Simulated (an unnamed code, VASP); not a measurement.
## BeCd2S3 in VASP and in the unnamed code

```
CELL_PARAMETERS angstrom
3.61221 0.00000 0.00000
0.00000 3.54271 0.00000
0.00000 0.00000 9.75015
ATOMIC_POSITIONS crystal
Be 0.50000 0.00000 0.31478
Cd 0.00000 0.00000 0.96696
Cd 0.00000 0.50000 0.62193
S 0.50000 0.50000 0.85792
S 0.50000 0.50000 0.21341
S 0.50000 0.00000 0.52500
```

Change from the starting cell: species swapped into the Sc2Ga3Cu type (Pmm2, No. 25).

Alike in both runs: functional PBE; k mesh 4 × 3 × 2; occupations gaussian, width 0.15 eV; no spin polarisation.

The unnamed code relaxed the structure, and its values are those at the end. VASP's run is a single point on that final structure, the one shown.

|  | VASP | unnamed code |
| --- | --- | --- |
| version | VASP 6.6.1 | unnamed code |
| potentials or method | VASP PAW PBE potentials, release 64 (Be, Cd, S) | scalar-relativistic, plane waves, PAW |
| plane-wave cutoff (eV) | 600 | 420 |
| valence electrons in the cell | 44 | 60 |

The unnamed code gave:

```
gap on the k mesh at the Fermi level (eV) : none
pressure (GPa)                            : 0.0
rms of the force components (eV/Å)        : 0.020
```

Task: Which values does VASP return?

Result: gap on the k mesh at the Fermi level (eV): none; pressure (GPa): 0.3; rms of the force components (eV/Å): 0.025.

A gap of «none» marks a metal or a gap that the smearing closes. VASP's potentials hold 44 valence electrons a cell and the unnamed code's 60, so a difference there can come from the potentials and not from the codes.

The k mesh is coarse, so the values compare programs but aren't converged.

Time and hardware:

- unnamed code: 88 s of wall time on 1 thread of an Intel Xeon at 2.7 GHz, started by `dft run input.yaml --threads 1 --pin off --max-ram 2560MiB --backend cpu --events-out ev --progress --plain --runs-dir out`.

Each run was timed once on a shared host, so it is rough. The unnamed code's time covers its whole relaxation, of 17 steps. The unnamed code was a development build. These times show the scale of the cost.
